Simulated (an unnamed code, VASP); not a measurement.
## Ba in VASP and in the unnamed code

```xyz
1
Lattice="2.1405 -3.7084 0.0000 2.1405 3.7084 0.0000 0.0000 0.0000 3.8927" Properties=species:S:1:pos:R:3 pbc="T T T"
Ba    0.0000    0.0000    0.0000
```

Alike in both runs: functional r2SCAN; k mesh 12 × 12 × 8; occupations gaussian, width 0.1 eV; no spin polarisation.

The unnamed code relaxed the structure, and its values are those at the end. VASP's run is a single point on that final structure, the one shown.

```csv
,VASP,unnamed code
version,VASP 6.6.1,unnamed code
potentials or method,"VASP PAW PBE potentials, release 64 (Ba_sv)","scalar-relativistic, plane waves, PAW"
plane-wave cutoff (eV),520,500
valence electrons in the cell,10,10
```

VASP gave:

| Item | Value |
| --- | --- |
| gap on the k mesh at the Fermi level (eV) | none |
| pressure (GPa) | 0.1 |

Problem. Estimate the unnamed code's values.

Solution. gap on the k mesh at the Fermi level (eV): none; pressure (GPa): 0.0.

VASP's potentials were made for PBE, not for r2SCAN. A gap of «none» marks a metal or a gap that the smearing closes. The functional is the same, so the differences come from potentials, cutoffs and numerics.

Spin-orbit coupling is off throughout.

Time and hardware:

|  | VASP | unnamed code |
| --- | --- | --- |
| wall time | not given | 5.2 min |
| run on | 1 core | 1 thread |
| processor | Intel Xeon 6975P-C (Granite Rapids) | not recorded |
| launch command | `mpirun -np 1 vasp_std > vasp.out` | `dft run input.yaml --threads 1 --pin off --max-ram 2560MiB --backend cpu --events-out ev --progress --plain --runs-dir out` |

Each run was timed once on a shared host, so it is rough. The unnamed code's time covers its whole relaxation, of 11 steps. The unnamed code was a development build.
